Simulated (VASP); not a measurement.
# CdTe (F-43m) in VASP: single point with HSE06

Aim: the single point of CdTe with HSE06.

All numbers are computed with VASP 6.6.1; they aren't measurements. Logs are shortened: lines on timing, memory, paths and dates and some standing lists are left out, and cuts for length are marked.

## 1. The cell of the first run

The structure is cubic, space group F-43m (No. 216). The conventional cell has a = 6.489 Å, b = 6.489 Å, c = 6.489 Å, α = 90.00°, β = 90.00°, γ = 90.00°. Within 3.7 Å of Cd (site symmetry -43m) lie 4 Te at 2.81 Å. Within 3.7 Å of Te (site symmetry -43m) lie 4 Cd at 2.81 Å.

## 2. Single point, HSE06, non-collinear spin, zero start, spin-orbit coupling

The input, POSCAR:

```
CdTe
1.0
    0.0000000000      3.2446714372      3.2446714372
    3.2446714372      0.0000000000      3.2446714372
    3.2446714372      3.2446714372      0.0000000000
Cd Te
1 1
Direct
    0.0000000000      0.0000000000      0.0000000000
    0.2500000000      0.2500000000      0.2500000000
```

The input, INCAR.step1:

```
PREC = Accurate ; ENCUT = 520
EDIFF = 1E-5 ; ISMEAR = 0
SIGMA = 0.01 ; LREAL = F
LASPH = T ; NELM = 150
ALGO = Normal ; ISIF = 2
LWAVE = T ; LCHARG = F
MAGMOM = 0 0 0 0 0 0 ; LORBIT = 11
LSORBIT = T ; GGA_COMPAT = F
LORBMOM = T ; GGA = PE
NBANDS = 30 ; KPAR = 4
```

The input, INCAR.step2:

```
PREC = Accurate ; ENCUT = 520
EDIFF = 1E-6 ; ISMEAR = 0
SIGMA = 0.01 ; LREAL = F
LASPH = T ; NELM = 150
ALGO = Normal ; ISIF = 2
LWAVE = F ; LCHARG = F
MAGMOM = 0 0 0 0 0 0 ; LORBIT = 11
LSORBIT = T ; GGA_COMPAT = F
LORBMOM = T ; GGA = PE
LHFCALC = T ; HFSCREEN = 0.2079
PRECFOCK = Normal ; ISTART = 1
NBANDS = 30 ; KPAR = 4
```

The input, KPOINTS:

```
regular mesh
0
Gamma
  4 4 4
```

Potentials or basis: VASP PAW PBE potentials, release 64 (Cd, Te).

The run is started by

```
$ cat potpaw_PBE.64/Cd/POTCAR potpaw_PBE.64/Te/POTCAR > POTCAR
$ cp INCAR.step1 INCAR
$ mpirun -np 4 vasp_ncl > vasp.out
$ cp INCAR.step2 INCAR
$ mpirun -np 4 vasp_ncl > vasp.out
```

OUTCAR:

```text
PREC = Accurate
   ENCUT = 520
   EDIFF = 1E-6
   ISMEAR = 0
   LREAL = F
   LASPH = T
   NELM = 150
   ISIF = 2
   LORBIT = 11
   LSORBIT = T
   GGA = PE
   LHFCALC = T
   HFSCREEN = 0.2079
   PRECFOCK = Normal
   ISTART = 1

 ion  position               nearest neighbor table
   1  0.000  0.000  0.000-   2 2.81   2 2.81   2 2.81   2 2.81
   2  0.250  0.250  0.250-   1 2.81   1 2.81   1 2.81   1 2.81

  LATTYP: Found a face centered cubic cell.
 ALAT       =     6.4893428744

  Lattice vectors:

 A1 = (   0.0000000000,   3.2446714372,   3.2446714372)
 A2 = (   3.2446714372,   0.0000000000,   3.2446714372)
 A3 = (   3.2446714372,   3.2446714372,   0.0000000000)

Analysis of symmetry for initial positions (statically):
=====================================================================
 Subroutine PRICEL returns:
 Original cell was already a primitive cell.

 Routine SETGRP: Setting up the symmetry group for a
 face centered cubic supercell.

 Subroutine GETGRP returns: Found 24 space group operations
 (whereof 24 operations were pure point group operations)
 out of a pool of 48 trial point group operations.

The static configuration has the point symmetry T_d .

Analysis of symmetry for dynamics (positions and initial velocities):
=====================================================================
 Subroutine PRICEL returns:
 Original cell was already a primitive cell.

 Routine SETGRP: Setting up the symmetry group for a
 face centered cubic supercell.

 Subroutine GETGRP returns: Found 24 space group operations
 (whereof 24 operations were pure point group operations)
 out of a pool of 48 trial point group operations.

The dynamic configuration has the point symmetry T_d .

Analysis of structural, dynamic, and magnetic symmetry:
=====================================================================
 Subroutine PRICEL returns:
 Original cell was already a primitive cell.

 Routine SETGRP: Setting up the symmetry group for a
 face centered cubic supercell.

 Subroutine GETGRP returns: Found 24 space group operations
 (whereof 24 operations were pure point group operations)
 out of a pool of 48 trial point group operations.

The overall configuration has the point symmetry T_d .

 Subroutine INISYM returns: Found 24 space group operations
 (whereof 24 operations are pure point group operations),
 and found     1 'primitive' translations

----------------------------------------------------------------------------------------

                                     Primitive cell

  volume of cell :      68.3191

  direct lattice vectors                    reciprocal lattice vectors
     0.000000000  3.244671437  3.244671437    -0.154098808  0.154098808  0.154098808
     3.244671437  0.000000000  3.244671437     0.154098808 -0.154098808  0.154098808
     3.244671437  3.244671437  0.000000000     0.154098808  0.154098808 -0.154098808

  length of vectors
     4.588658352  4.588658352  4.588658352     0.266906964  0.266906964  0.266906964

  position of ions in fractional coordinates (direct lattice)
     0.000000000  0.000000000  0.000000000
     0.250000000  0.250000000  0.250000000

  ion indices of the primitive-cell ions
   primitive index   ion index
                 1           1
                 2           2

----------------------------------------------------------------------------------------

 KPOINTS: regular mesh

Automatic generation of k-mesh.
 Grid dimensions read from file:
 generate k-points for:    4    4    4

 Generating k-lattice:

  Cartesian coordinates                     Fractional coordinates (reciprocal lattice)
    -0.038524702  0.038524702  0.038524702     0.250000000  0.000000000  0.000000000
     0.038524702 -0.038524702  0.038524702     0.000000000  0.250000000  0.000000000
     0.038524702  0.038524702 -0.038524702     0.000000000  0.000000000  0.250000000

  Length of vectors
     0.066726741  0.066726741  0.066726741

  Shift w.r.t. Gamma in fractional coordinates (k-lattice)
     0.000000000  0.000000000  0.000000000

 Subroutine IBZKPT returns following result:
 ===========================================

 Found     10 irreducible k-points:

 Following reciprocal coordinates:
            Coordinates               Weight
  0.000000  0.000000  0.000000      1.000000
  0.250000  0.000000  0.000000      4.000000
 -0.250000  0.000000  0.000000      4.000000
[... 41 lines left out ...]
   EFERMI_NEDOS =   21; number of points for ismear=-14 and -15
   IALGO  =     38    algorithm
   IMIX   =      1    mixing-type and parameters
     AMIX     =   0.40;   BMIX     =  1.00
     AMIX_MAG =   1.60;   BMIX_MAG =  1.00
  volume/ion in A,a.u.               =      34.16       230.52
  Fermi-wavevector in a.u.,A,eV,Ry     =   1.049506  1.983279 14.986313  1.101463
  Thomas-Fermi vector in A             =   2.184471
   LORBIT       =     11    0 simple, 1 ext, 2 COOP (PROOUT), +10 PAW based schemes
   GGA     = PE    functional components
   LHFCALC =     T    Hartree Fock is set to
   PRECFOCK=normal    Normal, Fast or Accurate (Low or Medium for compatibility)
   ENCUT4O =  -1.0   cutoff for four orbital integrals eV
   NKREDX  =     1    reduce k-point grid by
   NKREDY  =     1    reduce k-point grid by
   NKREDZ  =     1    reduce k-point grid by
   AEXX    =    0.2500 exact exchange contribution
   HFSCREEN=    0.2079 screening length (either q_TF or 0.3 A-1)
   HFSCREENC=   0.2079 screening length for correlation (either q_TF or 0.3 A-1)
   ENCUTFOCK=  -1.0 apply spherical cutoff to Coloumb kernel
   IVDW    =     0    specifies the selected vdW correction
   LEPSILON=     F    determine dielectric tensor
   LRPA    =     F    only Hartree local field effects (RPA)
 Gauss-broadening in eV      SIGMA  =   0.01
  energy-cutoff  :      520.00
  volume of cell :       68.32
 maximum number of plane-waves:      3712
 NGX is ok and might be reduce to    36

 number of electron      17.9999997 magnetization      -0.0000000      0.0000000     -0.0000000

 number of electron      17.9999997 magnetization       0.0000000      0.0000000      0.0000000

 number of electron      17.9999997 magnetization      -0.0000000      0.0000000      0.0000000

 Free energy of the ion-electron system (eV)
  ---------------------------------------------------
  ext. energy  EPLUGINS =         0.00000000
  ---------------------------------------------------
  free energy    TOTEN  =        -6.09824231 eV

  energy without entropy =       -6.09824231  energy(sigma->0) =       -6.09824231

 E-fermi :   2.1857     XC(G=0):  -7.1447

 val. band max:        2.0969618307   @ k =   0.0000   0.0000   0.0000
 cond. band min:       3.3651195722   @ k =   0.0000   0.0000   0.0000
 fundamental gap:      1.2681577415
 Fermi energy:         2.1857281142

 k-point     1 :       0.0000    0.0000    0.0000
  band No.  band energies     occupation
      1     -10.2846      1.00000
      2     -10.2846      1.00000
      3      -8.1116      1.00000
      4      -8.1116      1.00000
      5      -8.1116      1.00000
      6      -8.1116      1.00000
[... 319 lines left out ...]
     29      14.0031      0.00000
     30      14.0755      0.00000

------------------------ aborting loop because EDIFF is reached ----------------------------------------

  FORCE on cell =-STRESS in cart. coord.  units (eV):
  Direction    XX          YY          ZZ          XY          YZ          ZX
  --------------------------------------------------------------------------------------
  -------------------------------------------------------------------------------------
  Total        0.7203815      0.7203815      0.7203815      0.0000000      0.0000000      0.0000000
  in kB       16.8939404     16.8939404     16.8939404      0.0000000      0.0000000      0.0000000
  external PRESSURE =      16.8939404 kB  Pullay stress =       0.0000000 kB

 VOLUME and BASIS-vectors are now :
 -----------------------------------------------------------------------------
  energy-cutoff  :      520.00
  volume of cell :       68.32
      direct lattice vectors                 reciprocal lattice vectors
     0.000000000  3.244671437  3.244671437    -0.154098808  0.154098808  0.154098808
     3.244671437  0.000000000  3.244671437     0.154098808 -0.154098808  0.154098808
     3.244671437  3.244671437  0.000000000     0.154098808  0.154098808 -0.154098808

 POSITION                                       TOTAL-FORCE (eV/Angst)
 -----------------------------------------------------------------------------------
      0.00000      0.00000      0.00000         0.000000      0.000000      0.000000
      1.62234      1.62234      1.62234        -0.000000     -0.000000     -0.000000
 -----------------------------------------------------------------------------------
    total drift:                               -0.000000     -0.000001     -0.000000

  FREE ENERGIE OF THE ION-ELECTRON SYSTEM (eV)
  ---------------------------------------------------
  free  energy   TOTEN  =        -6.0982423110 eV

  energy  without entropy=       -6.0982423110  energy(sigma->0) =       -6.09824231

 orbital moment (x)

 # of ion     p       d       tot
 ----------------------------------------
  1         0.000   0.000   0.000
  2        -0.000  -0.000  -0.000
 ----------------------------------------
           -0.000   0.000   0.000

 orbital moment (y)

 # of ion     p       d       tot
 ----------------------------------------
  1         0.000   0.000   0.000
  2        -0.000  -0.000  -0.000
 ----------------------------------------
           -0.000   0.000   0.000

 orbital moment (z)

 # of ion     p       d       tot
 ----------------------------------------
  1         0.000   0.000   0.000
  2        -0.000  -0.000  -0.000
 ----------------------------------------
           -0.000   0.000   0.000

 Spin-Orbit-Coupling matrix elements

 Ion:    1  E_soc:     -0.0573525
 l=   1
     0.0000000    -0.0027568    -0.0027567
    -0.0027568     0.0000000    -0.0027568
    -0.0027567    -0.0027568     0.0000000
 l=   2
     0.0000000    -0.0013872     0.0000000    -0.0013872    -0.0054148
    -0.0013872     0.0000000    -0.0040611    -0.0013872    -0.0013537
     0.0000000    -0.0040611     0.0000000    -0.0040611     0.0000000
    -0.0013872    -0.0013872    -0.0040611     0.0000000    -0.0013537
    -0.0054148    -0.0013537     0.0000000    -0.0013537     0.0000000
 l=   3
     0.0000000     0.0000000     0.0000000     0.0000000     0.0000000     0.0000000     0.0000000
     0.0000000     0.0000000     0.0000000     0.0000000     0.0000000     0.0000000     0.0000000
     0.0000000     0.0000000     0.0000000     0.0000000     0.0000000     0.0000000     0.0000000
     0.0000000     0.0000000     0.0000000     0.0000000     0.0000000     0.0000000     0.0000000
     0.0000000     0.0000000     0.0000000     0.0000000     0.0000000     0.0000000     0.0000000
     0.0000000     0.0000000     0.0000000     0.0000000     0.0000000     0.0000000     0.0000000
     0.0000000     0.0000000     0.0000000     0.0000000     0.0000000     0.0000000     0.0000000

 Ion:    2  E_soc:     -0.1797904
 l=   1
     0.0000000    -0.0298985    -0.0298985
    -0.0298985     0.0000000    -0.0298985
    -0.0298985    -0.0298985     0.0000000
 l=   2
     0.0000000    -0.0000313     0.0000000    -0.0000313    -0.0000352
    -0.0000313     0.0000000    -0.0000264    -0.0000313    -0.0000088
     0.0000000    -0.0000264     0.0000000    -0.0000264     0.0000000
    -0.0000313    -0.0000313    -0.0000264     0.0000000    -0.0000088
    -0.0000352    -0.0000088     0.0000000    -0.0000088     0.0000000
 l=   3
     0.0000000     0.0000000     0.0000000     0.0000000     0.0000000     0.0000000     0.0000000
     0.0000000     0.0000000     0.0000000     0.0000000     0.0000000     0.0000000     0.0000000
     0.0000000     0.0000000     0.0000000     0.0000000     0.0000000     0.0000000     0.0000000
     0.0000000     0.0000000     0.0000000     0.0000000     0.0000000     0.0000000     0.0000000
     0.0000000     0.0000000     0.0000000     0.0000000     0.0000000     0.0000000     0.0000000
     0.0000000     0.0000000     0.0000000     0.0000000     0.0000000     0.0000000     0.0000000
     0.0000000     0.0000000     0.0000000     0.0000000     0.0000000     0.0000000     0.0000000

 total charge

# of ion       s       p       d       tot
------------------------------------------
    1        0.437   0.313   9.576  10.326
    2        1.304   2.240   0.019   3.564
--------------------------------------------------
tot          1.741   2.553   9.595  13.890

 magnetization (x)

# of ion       s       p       d       tot
------------------------------------------
    1        0.000  -0.000  -0.000  -0.000
    2       -0.000   0.000  -0.000  -0.000
--------------------------------------------------
tot          0.000  -0.000  -0.000  -0.000

 magnetization (y)

# of ion       s       p       d       tot
------------------------------------------
    1        0.000   0.000  -0.000   0.000
    2        0.000   0.000  -0.000   0.000
--------------------------------------------------
tot          0.000   0.000  -0.000   0.000

 magnetization (z)

# of ion       s       p       d       tot
------------------------------------------
    1        0.000  -0.000  -0.000   0.000
    2        0.000   0.000   0.000   0.000
--------------------------------------------------
tot          0.000  -0.000  -0.000   0.000
```

Wall time 34 min (4 MPI ranks of Oxide Virtual Turin-like, shared host); peak memory 0.5 GiB.

What came out:

| Quantity | Value |
| --- | --- |
| Free energy | -6.0982 eV |
| Pressure | 1.7 GPa |
| Net moment | 0.00 μB per cell |
| Valence electrons inside the program's atomic spheres | Cd 10.33; Te 3.56 |

Moments on the atoms (μB; x, y, z):
```
Cd  0.00 0.00 0.00
Te  0.00 0.00 0.00
```

Caveat: the k points lie up to 0.42 Å⁻¹ apart; the PAW data sets were made with another functional, which shifts forces and pressure a little.
